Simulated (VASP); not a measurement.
Here is a VASP 6.6.1 calculation.

File POSCAR:

```
SnO2
1.0
    5.1752560000      0.0000000000      0.0000000000
    0.0000000000      5.1752560000      0.0000000000
    0.0000000000      0.0000000000      5.1752560000
Sn O
4 8
Direct
    0.0000000000      0.0000000000      0.0000000000
    0.5000000000      0.0000000000      0.5000000000
    0.5000000000      0.5000000000      0.0000000000
    0.0000000000      0.5000000000      0.5000000000
    0.6610980000      0.8389020000      0.1610980000
    0.8389020000      0.1610980000      0.6610980000
    0.1610980000      0.6610980000      0.8389020000
    0.3389020000      0.3389020000      0.3389020000
    0.6610980000      0.6610980000      0.6610980000
    0.8389020000      0.3389020000      0.1610980000
    0.1610980000      0.8389020000      0.3389020000
    0.3389020000      0.1610980000      0.8389020000
```

INCAR.step1

```
PREC = Accurate
ENCUT = 520
ISMEAR = 0
SIGMA = 0.01
LREAL = F
LASPH = T
NELM = 100
NBANDS = 64
GGA = PE
ALGO = Normal
EDIFF = 1E-4
LWAVE = T
LCHARG = F
```

Contents of INCAR.step2:

```
PREC = Accurate
ENCUT = 520
EDIFF = 1E-6
ISMEAR = 0
SIGMA = 0.01
LREAL = F
LASPH = T
NELM = 100
ALGO = Normal
ISIF = 2
LWAVE = F
LCHARG = F
METAGGA = R2SCAN
LMIXTAU = T
NBANDS = 64
ISTART = 1
```

KPOINTS

```
Automatic mesh
0
Gamma
  6 6 6
```

Potentials or basis: VASP PAW PBE potentials, release 64 (Sn_d, O).

Launch:

```console
$ cat potpaw_PBE.64/Sn_d/POTCAR potpaw_PBE.64/O/POTCAR > POTCAR
$ cp INCAR.step1 INCAR
$ mpirun -np 1 vasp_std > vasp.out
$ cp INCAR.step2 INCAR
$ mpirun -np 1 vasp_std > vasp.out
```

Question: Predict the band gap on the k mesh.

Answer: 1.14 eV (least direct gap 1.21 eV).

Question: Estimate the pressure.

Answer: -8.1 GPa.

Question: Estimate the largest force.

Answer: 0.012 eV/Å.

Forces on the atoms (eV/Å):
```
Sn   0.000  0.000  0.000
Sn   0.000  0.000  0.000
Sn   0.000  0.000  0.000
Sn   0.000  0.000  0.000
O    0.007 -0.007  0.007
O   -0.007  0.007  0.007
O    0.007  0.007 -0.007
O   -0.007 -0.007 -0.007
O    0.007  0.007  0.007
O   -0.007 -0.007  0.007
O    0.007 -0.007 -0.007
O   -0.007  0.007 -0.007
```

Caveat: the cell stands under tension; the PAW data sets were made with another functional, which shifts forces and pressure a little; spin-orbit coupling is left out, which moves the levels of the heavy elements. A k mesh can miss the band edges.

Run time: the r2SCAN single point behind this (12 atoms in its input) took 12 min of wall time on one MPI rank of Intel Xeon Platinum 8559C (Emerald Rapids). The host was shared, so the time is rough.
